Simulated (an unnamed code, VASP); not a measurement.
NaCl in VASP and in the unnamed code

Contents of POSCAR:

```
NaCl
1.0
    0.0000000000      2.9032490000      2.9032490000
    2.9032490000      0.0000000000      2.9032490000
    2.9032490000      2.9032490000      0.0000000000
Na Cl
1 1
Direct
    0.0000000000      0.0000000000      0.0000000000
    0.5000000000      0.5000000000      0.5000000000
```

File INCAR.step1:

```
PREC     = Accurate       # precision mode
ENCUT    = 550            # plane-wave cutoff, eV
ISMEAR   = -1             # smearing method
SIGMA    = 0.1137         # smearing width, eV
LREAL    = False          # projectors in reciprocal space
LASPH    = True           # aspherical terms in the spheres
NELM     = 120            # most SCF steps
NBANDS   = 14             # bands
GGA      = PE             # functional
ALGO     = Normal         # electronic algorithm
EDIFF    = 1E-5           # SCF threshold, eV
LWAVE    = True           # write WAVECAR
LCHARG   = False          # write CHGCAR
GGA_COMPAT= False
```

File INCAR.step2:

```
PREC     = Accurate       # precision mode
ENCUT    = 550            # plane-wave cutoff, eV
EDIFF    = 1E-6           # SCF threshold, eV
ISMEAR   = -1             # smearing method
SIGMA    = 0.1137         # smearing width, eV
LREAL    = False          # projectors in reciprocal space
LASPH    = True           # aspherical terms in the spheres
NELM     = 120            # most SCF steps
ALGO     = Normal         # electronic algorithm
ISIF     = 2              # what is computed and relaxed
LWAVE    = False          # write WAVECAR
LCHARG   = False          # write CHGCAR
METAGGA  = R2SCAN         # meta-GGA
LMIXTAU  = True         
NBANDS   = 14             # bands
ISTART   = 1            
GGA_COMPAT= False
```

Contents of KPOINTS:

```
regular mesh
0
Gamma
  5 5 5
```

Input for the unnamed code:

```yaml
crystal:
  lattice:
    - [0.0, 2.903249, 2.903249]
    - [2.903249, 0.0, 2.903249]
    - [2.903249, 2.903249, 0.0]
  atoms:
    - { symbol: Na, position: [0.0, 0.0, 0.0] }
    - { symbol: Cl, position: [0.5, 0.5, 0.5] }
  symmetry: { tolerance: 0.0003 }
kpoints:
  mp_grid: { grid: [5, 5, 5], shift: [0, 0, 0] }
magnetization:
  spin_polarized: false
scf:
  occupations: { method: fermi_dirac, width: 0.1137 }
hamiltonian:
  pseudopotentials: { kind: paw }
  xc: r2scan
basis:
  ecutwfc: 500
output:
  forces: true
  stress: true
  eigenvalues: true
```

Alike in both runs: task single point; functional r2SCAN; k mesh 5 × 5 × 5; occupations fermi-dirac, width 0.1137 eV; no spin polarisation.

```csv
,VASP,unnamed code
version,VASP 6.6.1,unnamed code
potentials or method,"VASP PAW PBE potentials, release 64 (Na_pv, Cl), cutoff 550 eV",PAW plane waves
valence electrons in the cell,14,16
```

VASP gave:

```
gap on the k mesh at the Fermi level (eV) : 5.58
pressure (GPa)                            : -2.4
```

Task: Which values does the unnamed code return?

Result: gap on the k mesh at the Fermi level (eV): 5.56; pressure (GPa): -2.2.

VASP's potentials were made for PBE, not for r2SCAN. VASP's potentials hold 14 valence electrons a cell and the unnamed code's 16, so a difference there can come from the potentials and not from the codes.
